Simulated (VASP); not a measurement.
Mo: single point with PBE

System: Mo, a slab with vacuum.

```
Mo
1.0
     2.73704    0.00000    0.00000
    -0.91235    2.58051    0.00000
     0.00000    0.00000   24.10643
Mo
3
Direct
  0.00000 0.00000 0.24890
  0.50000 0.50000 0.33609
  0.00000 0.00000 0.42966
```

```yaml
Program: VASP 6.6.1
Task: single point
Functional: PBE
Potentials_or_basis: VASP PAW PBE potentials, release 64 (Mo_sv)
Cutoff: 400 eV
k_mesh: 14 × 14 × 1
Occupations: methfessel-paxton, width 0.1 eV
Spin: no spin polarisation
Dipole_correction: yes
Further_INCAR_settings: ALGO = Normal; EDIFF = 1e-06; NBANDS = 28; NELMDL = -8
```

```yaml
Largest_force: 0.872 eV/Å
Band_gap_on_the_k_mesh: zero (bands 21 and 22 overlap by 1.95 eV)
```

Forces on the atoms (eV/Å):
```
Mo   0.000  0.000 -0.288
Mo   0.000  0.000  0.872
Mo   0.000  0.000 -0.584
```

Levels at points of the mesh, in eV from the Fermi level:
```csv
k point,band 18,band 19,band 20,band 21,band 22,band 23,band 24,band 25
"(0.00, 0.00, 0.00)",-1.44,-1.44,-1.17,-0.79,-0.20,1.23,1.35,1.51
"(0.50, 0.00, 0.00)",-2.48,-1.00,0.26,1.27,1.61,1.73,1.94,2.14
"(0.50, 0.50, 0.00)",-2.71,-0.21,0.23,0.76,1.30,2.68,2.76,2.97
```

It took 6.2 min on 1 thread of Intel(R) Xeon(R) Processor (Emerald Rapids) (shared host), peak memory 0.3 GiB.
